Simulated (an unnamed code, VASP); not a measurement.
# Two plane-wave programs on LiPb2

```
Li Pb
1.0
     3.02192    0.00000    0.00000
    -1.51096    2.61706    0.00000
     0.00000    0.00000    7.52605
Li Pb
1 2
Direct
  0.00000 0.00000 0.50000
  0.33333 0.66667 0.81656
  0.66667 0.33333 0.18344
```

Alike in both runs: task relaxation of cell and atoms; functional PBE; k mesh 6 × 6 × 2; occupations gaussian, width 0.1 eV; no spin polarisation.

```csv
,VASP,unnamed code
version,VASP 6.6.1,unnamed code
potentials or method,"VASP PAW PBE potentials, release 64 (Li_sv, Pb_d), cutoff 600 eV","scalar-relativistic, plane waves, PAW"
valence electrons in the cell,31,31
```

```tsv
	VASP	unnamed code	unnamed code less VASP
gap on the k mesh at the Fermi level, each at its own relaxed structure (eV)	none	none	-
relaxed volume (Å³/atom)	27.39	27.44	+0.049
relaxed cell length with the largest relative difference (Å)	7.647	7.615	-0.0328
```

A gap of «none» marks a metal or a gap that the smearing closes.

The k mesh is coarse, so the values compare programs but aren't converged. Spin-orbit coupling is off throughout. Noted on VASP's run: the cutoff is short for stress, so the pressure is rough; the volume moved by over 15 %.

How long it took:

|  | VASP | unnamed code |
| --- | --- | --- |
| wall time | not given | 18 s |
| run on | 1 core | 1 thread |
| processor | Intel Xeon Platinum 8259CL (Skylake/Cascade Lake) | Intel Xeon Platinum 8259CL (Skylake/Cascade Lake) |
| launch command | `mpirun -np 1 vasp_std > vasp.out` | `dft run input.yaml --threads 1 --pin off --max-ram 2560MiB --backend cpu --events-out ev --progress --plain --runs-dir out` |

Each time is that of a single run on a shared host, so it is rough. The unnamed code's time covers its whole relaxation, of 11 steps. The unnamed code was a development build. These times show the scale of the cost.
